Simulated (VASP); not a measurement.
Set up this calculation in VASP 6.6.1, as the native input.

```
Task                   : single point
Functional             : PBE
Potentials or basis    : VASP PAW PBE potentials, release 64 (In_d, As)
Cutoff                 : 400 eV
k mesh                 : 6 × 4 × 1
Occupations            : fermi-dirac, width 0.02 eV
Spin                   : no spin polarisation
Dipole correction      : yes
Further INCAR settings : ALGO = Normal; EDIFF = 1e-06; NBANDS = 16; NELMDL = -8
```

The structure of InAs lies in POSCAR:

```
InAs
1.0
    4.3748353786      0.0000000000      0.0000000000
    0.0000000000      6.1869515255      0.0000000000
    0.0000000000      0.0000000000     16.0000000000
In As
1 1
Direct
    0.2500000000      0.1250000000      0.5000000000
    0.7500000000      0.8750000000      0.5000000000
```

The input as run:

INCAR

```
SYSTEM = InAs
PREC = Accurate
ENCUT = 400
EDIFF = 1E-6
ISMEAR = -1
SIGMA = 0.02
LREAL = .False.
LASPH = .True.
NELM = 120
ALGO = Normal
ISIF = 2
LWAVE = .False.
LCHARG = .False.
LDIPOL = .True.
IDIPOL = 3
DIPOL = 0.5 0.5 0.500
GGA = PE
NBANDS = 16
GGA_COMPAT = .False.
NELMDL = -8
```

KPOINTS

```
Automatic mesh
0
Gamma
  6 4 1
  0 0 0
```

Potentials or basis: VASP PAW PBE potentials, release 64 (In_d, As).

The run is started by

```console
$ cat potpaw_PBE.64/In_d/POTCAR potpaw_PBE.64/As/POTCAR > POTCAR
$ mpirun -np 1 vasp_std > vasp.out
```

Results of the run:

- Largest force: 1.209 eV/Å
- Band gap on the k mesh: 0.01 eV

Caveat: the smearing spreads over this small gap; semilocal functionals underestimate gaps, and a narrow one can read as zero; spin-orbit coupling is left out, which moves the levels of the heavy elements.

It used 89 s of CPU time on 1 thread of Intel Xeon 8481C (shared host).
